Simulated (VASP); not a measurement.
# Ti (Im-3m) in VASP: notebook

Ti is run at these levels: PBE; tasks: single point.

All numbers are computed with VASP 6.6.1; they aren't measurements. Logs are shortened: lines on timing, memory, paths and dates and some standing lists are left out, and cuts for length are marked.

## (1) The cell of the first run

The structure is cubic, space group Im-3m (No. 229). Conventional cell: a = 3.304 Å, b = 3.304 Å, c = 3.304 Å, α = 90.00°, β = 90.00°, γ = 90.00°. Ti (site symmetry m-3m) has 14 Ti at 2.86 to 3.30 Å within 3.8 Å.

This isn't the form of Ti at room conditions, which is hcp.

## (2) Single point, PBE, collinear spin (18.03 Å³/atom)

File INCAR:

```
SYSTEM = Ti
PREC = Accurate
ENCUT = 520
EDIFF = 1E-6
ISMEAR = 0
SIGMA = 0.15
LREAL = .FALSE.
LASPH = .TRUE.
NELM = 150
ALGO = Normal
ISIF = 2
LWAVE = .FALSE.
LCHARG = .TRUE.
ISPIN = 2
MAGMOM = 1
LORBIT = 11
NUPDOWN = 1.0
LMAXMIX = 4
GGA = PE
LELF = .TRUE.
LVHAR = .TRUE.
NBANDS = 16
```

File KPOINTS:

```
regular mesh
0
G
  22 22 22
  0 0 0
```

File POSCAR:

```
Ti
1.0
   -1.6518192362      1.6518192362      1.6518192362
    1.6518192362     -1.6518192362      1.6518192362
    1.6518192362      1.6518192362     -1.6518192362
Ti
1
Direct
    0.0000000000      0.0000000000      0.0000000000
```

Potentials or basis: VASP PAW PBE potentials, release 64 (Ti_sv).

On the command line:

```console
$ cat potpaw_PBE.64/Ti_sv/POTCAR > POTCAR
$ mpirun -np 1 vasp_std > vasp.out
```

OUTCAR:

```text
SYSTEM = Ti
   PREC = Accurate
   ENCUT = 520
   EDIFF = 1E-6
   ISMEAR = 0
   LREAL = .FALSE.
   LASPH = .TRUE.
   NELM = 150
   ISIF = 2
   ISPIN = 2
   LORBIT = 11
   NUPDOWN = 1.0
   GGA = PE

 ion  position               nearest neighbor table
   1  0.000  0.000  0.000-

  LATTYP: Found a body centered cubic cell.
 ALAT       =     3.3036384724

  Lattice vectors:

 A1 = (  -1.6518192362,   1.6518192362,   1.6518192362)
 A2 = (   1.6518192362,  -1.6518192362,   1.6518192362)
 A3 = (   1.6518192362,   1.6518192362,  -1.6518192362)

Analysis of symmetry for initial positions (statically):
=====================================================================
 Subroutine PRICEL returns:
 Original cell was already a primitive cell.

 Routine SETGRP: Setting up the symmetry group for a
 body centered cubic supercell.

 Subroutine GETGRP returns: Found 48 space group operations
 (whereof 48 operations were pure point group operations)
 out of a pool of 48 trial point group operations.

The static configuration has the point symmetry O_h .

Analysis of symmetry for dynamics (positions and initial velocities):
=====================================================================
 Subroutine PRICEL returns:
 Original cell was already a primitive cell.

 Routine SETGRP: Setting up the symmetry group for a
 body centered cubic supercell.

 Subroutine GETGRP returns: Found 48 space group operations
 (whereof 48 operations were pure point group operations)
 out of a pool of 48 trial point group operations.

The dynamic configuration has the point symmetry O_h .

Analysis of structural, dynamic, and magnetic symmetry:
=====================================================================
 Subroutine PRICEL returns:
 Original cell was already a primitive cell.

 Routine SETGRP: Setting up the symmetry group for a
 body centered cubic supercell.

 Subroutine GETGRP returns: Found 48 space group operations
 (whereof 48 operations were pure point group operations)
 out of a pool of 48 trial point group operations.

The overall configuration has the point symmetry O_h .

 Subroutine INISYM returns: Found 48 space group operations
 (whereof 48 operations are pure point group operations),
 and found     1 'primitive' translations

----------------------------------------------------------------------------------------

                                     Primitive cell

  volume of cell :      18.0280

  direct lattice vectors                    reciprocal lattice vectors
    -1.651819236  1.651819236  1.651819236     0.000000000  0.302696560  0.302696560
     1.651819236 -1.651819236  1.651819236     0.302696560  0.000000000  0.302696560
     1.651819236  1.651819236 -1.651819236     0.302696560  0.302696560  0.000000000

  length of vectors
     2.861034842  2.861034842  2.861034842     0.428077580  0.428077580  0.428077580

  position of ions in fractional coordinates (direct lattice)
     0.000000000  0.000000000  0.000000000

  ion indices of the primitive-cell ions
   primitive index   ion index
                 1           1

----------------------------------------------------------------------------------------

 KPOINTS: regular mesh

Automatic generation of k-mesh.
 Grid dimensions read from file:
 generate k-points for:   22   22   22

 Generating k-lattice:

  Cartesian coordinates                     Fractional coordinates (reciprocal lattice)
     0.000000000  0.013758935  0.013758935     0.045454545  0.000000000  0.000000000
     0.013758935  0.000000000  0.013758935     0.000000000  0.045454545  0.000000000
     0.013758935  0.013758935  0.000000000     0.000000000  0.000000000  0.045454545

  Length of vectors
     0.019458072  0.019458072  0.019458072

  Shift w.r.t. Gamma in fractional coordinates (k-lattice)
     0.000000000  0.000000000  0.000000000

 Subroutine IBZKPT returns following result:
 ===========================================

 Found    328 irreducible k-points:

 Following reciprocal coordinates:
            Coordinates               Weight
  0.000000  0.000000  0.000000      1.000000
  0.045455  0.000000  0.000000     12.000000
  0.090909  0.000000  0.000000     12.000000
  0.136364  0.000000  0.000000     12.000000
  0.181818  0.000000  0.000000     12.000000
  0.227273  0.000000  0.000000     12.000000
[... 16 lines left out ...]
  0.090909  0.090909  0.000000     24.000000
  0.136364  0.090909  0.000000     48.000000
 [... further k-points ...]
   k-points           NKPTS =    328   k-points in BZ     NKDIM =    328   number of bands    NBANDS=     16
   number of dos      NEDOS =    301   number of ions     NIONS =      1
   total plane-waves  NPLWV =  13824
   dimension x,y,z NGX =    24 NGY =   24 NGZ =   24
   dimension x,y,z NGXF=    48 NGYF=   48 NGZF=   48
   ions per type =               1
   NGX,Y,Z   is equivalent  to a cutoff of  13.95, 13.95, 13.95 a.u.
   NGXF,Y,Z  is equivalent  to a cutoff of  27.89, 27.89, 27.89 a.u.
 SYSTEM =  Ti
   PREC   = accura    normal or accurate (medium, high low for compatibility)
   ISTART =      0    job   : 0-new  1-cont  2-samecut
   ICHARG =      2    charge: 1-file 2-atom 10-const
   ISPIN  =      2    spin polarized calculation?
   LNONCOLLINEAR =      F non collinear calculations
   LSORBIT =      F    spin-orbit coupling
   LASPH  =      T    aspherical Exc in radial PAW
   ENCUT  =  520.0 eV  38.22 Ry    6.18 a.u.   5.32  5.32  5.32*2*pi/ulx,y,z
   NELM   =    150;   NELMIN=  2; NELMDL= -5     # of ELM steps
   EDIFF  = 0.1E-05   stopping-criterion for ELM
   LREAL  =      F    real-space projection
   EDIFFG = 0.1E-04   stopping-criterion for IOM
   NSW    =      0    number of steps for IOM
   IBRION =     -1    ionic relax: 0-MD 1-quasi-New 2-CG
   NFREE  =      0    steps in history (QN), initial steepest desc. (CG)
   ISIF   =      2    stress and relaxation
   ISYM   =      2    0-nonsym 1-usesym 2-fastsym
   POTIM  = 0.5000    time-step for ionic-motion
   TEBEG  =    0.0;   TEEND  =   0.0 temperature during run
   PSTRESS=    0.0 pullay stress
   NELECT =      12.0000    total number of electrons
   NUPDOWN=       1.0000    fix difference up-down
   EMIN   =  10.00;   EMAX   =-10.00  energy-range for DOS
   EFERMI =   0.00;   METHOD = LEGACY
   ISMEAR =     0;   SIGMA  =   0.15  broadening in eV -4-tet -1-fermi 0-gaus
   EFERMI_NEDOS =   21; number of points for ismear=-14 and -15
   IALGO  =     38    algorithm
   IMIX   =      4    mixing-type and parameters
     AMIX     =   0.40;   BMIX     =  1.00
     AMIX_MAG =   1.60;   BMIX_MAG =  1.00
  volume/ion in A,a.u.               =      18.03       121.66
  Fermi-wavevector in a.u.,A,eV,Ry     =   1.429397  2.701168 27.799077  2.043174
  Thomas-Fermi vector in A             =   2.549355
   LORBIT       =     11    0 simple, 1 ext, 2 COOP (PROOUT), +10 PAW based schemes
   GGA     = PE    functional components
   LHFCALC =     F    Hartree Fock is set to
   AEXX    =    0.0000 exact exchange contribution
   IVDW    =     0    specifies the selected vdW correction
   LEPSILON=     F    determine dielectric tensor
   LRPA    =     F    only Hartree local field effects (RPA)
 spin polarized calculation
 Gauss-broadening in eV      SIGMA  =   0.15
  energy-cutoff  :      520.00
  volume of cell :       18.03
 maximum number of plane-waves:       496
 NGX is ok and might be reduce to    24

 number of electron      12.0000003 magnetization       1.0000000

 Free energy of the ion-electron system (eV)
  ---------------------------------------------------
  ext. energy  EPLUGINS =         0.00000000
  ---------------------------------------------------
  free energy    TOTEN  =        -7.71058813 eV

  energy without entropy =       -7.68567711  energy(sigma->0) =       -7.69813262

 E-fermi :   7.7053     XC(G=0): -11.2992

 val. band max:        7.7759960849   @ k =  -0.2273   0.2727   0.0909
 cond. band min:       7.7068861540   @ k =   0.2727   0.1364   0.0909
 fundamental gap:     -0.0691099309
 Fermi energy:         7.7774619300

 spin component 1

 k-point     1 :       0.0000    0.0000    0.0000
  band No.  band energies     occupation
      1     -49.1789      1.00000
      2     -25.0768      1.00000
      3     -25.0768      1.00000
      4     -25.0768      1.00000
      5       1.5017      1.00000
      6       8.2705      0.00000
[... 8 lines left out ...]
     15      30.3697      0.00000
     16      33.5827      0.00000

 k-point     2 :       0.0455    0.0000    0.0000
  band No.  band energies     occupation
      1     -49.1766      1.00000
      2     -25.0895      1.00000
      3     -25.0807      1.00000
      4     -25.0768      1.00000
      5       1.5703      1.00000
      6       8.2397      0.00001
[... 8 lines left out ...]
     15      30.4584      0.00000
     16      32.3359      0.00000

 k-point     3 :       0.0909    0.0000    0.0000
  band No.  band energies     occupation
      1     -49.1700      1.00000
      2     -25.1262      1.00000
      3     -25.0922      1.00000
      4     -25.0770      1.00000
      5       1.7734      1.00000
      6       8.1510      0.00021
[... 8 lines left out ...]
     15      30.4664      0.00000
     16      31.1083      0.00000
[... 362 lines left out ...]
 k-point    23 :       0.0909    0.0909    0.0000
  band No.  band energies     occupation
      1     -49.1535      1.00000
      2     -25.2161      1.00000
      3     -25.1092      1.00000
      4     -25.0889      1.00000
      5       2.2937      1.00000
      6       7.9876      0.02378
[... 8 lines left out ...]
     15      28.9451      0.00000
     16      31.0305      0.00000

 k-point    24 :       0.1364    0.0909    0.0000
  band No.  band energies     occupation
      1     -49.1406      1.00000
      2     -25.2834      1.00000
      3     -25.1308      1.00000
      4     -25.0926      1.00000
      5       2.7225      1.00000
      6       7.8316      0.30494
[... 8 lines left out ...]
     15      29.0249      0.00000
     16      30.9033      0.00000

 [... further k-points ...]

 spin component 2

 k-point     1 :       0.0000    0.0000    0.0000
  band No.  band energies     occupation
      1     -48.5570      1.00000
      2     -24.4561      1.00000
      3     -24.4561      1.00000
      4     -24.4561      1.00000
      5       2.2073      1.00000
      6       9.1168      0.00000
[... 8 lines left out ...]
     15      30.7847      0.00000
     16      34.1700      0.00000

 k-point     2 :       0.0455    0.0000    0.0000
  band No.  band energies     occupation
      1     -48.5548      1.00000
      2     -24.4686      1.00000
      3     -24.4599      1.00000
      4     -24.4562      1.00000
      5       2.2759      1.00000
      6       9.0858      0.00000
[... 8 lines left out ...]
     15      30.8956      0.00000
     16      33.1267      0.00000

 k-point     3 :       0.0909    0.0000    0.0000
  band No.  band energies     occupation
      1     -48.5483      1.00000
      2     -24.5047      1.00000
      3     -24.4712      1.00000
      4     -24.4564      1.00000
      5       2.4786      1.00000
      6       8.9966      0.00000
[... 8 lines left out ...]
     15      31.0293      0.00000
     16      31.9209      0.00000
[... 362 lines left out ...]
 k-point    23 :       0.0909    0.0909    0.0000
  band No.  band energies     occupation
      1     -48.5320      1.00000
      2     -24.5931      1.00000
      3     -24.4879      1.00000
      4     -24.4681      1.00000
      5       2.9984      1.00000
      6       8.8260      0.00000
[... 8 lines left out ...]
     15      29.4962      0.00000
     16      31.7493      0.00000

 k-point    24 :       0.1364    0.0909    0.0000
  band No.  band energies     occupation
      1     -48.5192      1.00000
      2     -24.6594      1.00000
      3     -24.5090      1.00000
      4     -24.4718      1.00000
      5       3.4270      1.00000
      6       8.6648      0.00000
[... 8 lines left out ...]
     15      29.5974      0.00000
     16      31.6870      0.00000

 [... further k-points ...]

------------------------ aborting loop because EDIFF is reached ----------------------------------------

  FORCE on cell =-STRESS in cart. coord.  units (eV):
  Direction    XX          YY          ZZ          XY          YZ          ZX
  --------------------------------------------------------------------------------------
  -------------------------------------------------------------------------------------
  Total       -0.2757882     -0.2757882     -0.2757882     -0.0000000      0.0000000      0.0000000
  in kB      -24.5097381    -24.5097381    -24.5097381     -0.0000000      0.0000000      0.0000000
  external PRESSURE =     -24.5097381 kB  Pullay stress =       0.0000000 kB

 VOLUME and BASIS-vectors are now :
 -----------------------------------------------------------------------------
  energy-cutoff  :      520.00
  volume of cell :       18.03
      direct lattice vectors                 reciprocal lattice vectors
    -1.651819236  1.651819236  1.651819236     0.000000000  0.302696560  0.302696560
     1.651819236 -1.651819236  1.651819236     0.302696560  0.000000000  0.302696560
     1.651819236  1.651819236 -1.651819236     0.302696560  0.302696560  0.000000000

 POSITION                                       TOTAL-FORCE (eV/Angst)
 -----------------------------------------------------------------------------------
      0.00000      0.00000      0.00000         0.000000      0.000000      0.000000
 -----------------------------------------------------------------------------------
    total drift:                                0.000000      0.000000      0.000000

  FREE ENERGIE OF THE ION-ELECTRON SYSTEM (eV)
  ---------------------------------------------------
  free  energy   TOTEN  =        -7.7105881265 eV

  energy  without entropy=       -7.6856771131  energy(sigma->0) =       -7.69813262

 total charge

# of ion       s       p       d       tot
------------------------------------------
    1        2.236   6.110   1.877  10.223

 magnetization (x)

# of ion       s       p       d       tot
------------------------------------------
    1        0.005   0.053   0.639   0.696
```

It took 74 s on 1 thread of Intel Xeon 6975P-C (Granite Rapids), shared host; peak memory 0.25 GiB.

What came out:

| Property | Result |
| --- | --- |
| Free energy | -7.7106 eV |
| Pressure | -2.5 GPa |
| Net moment | 1.00 μB per cell |
| Site moments | Ti +0.70 μB |
| Valence electrons inside the program's atomic spheres | Ti 10.22 |

Caveat: the total moment is fixed, so each spin has its own Fermi level and the state may be an excited one.

(Part 1 of 2 ends here.)
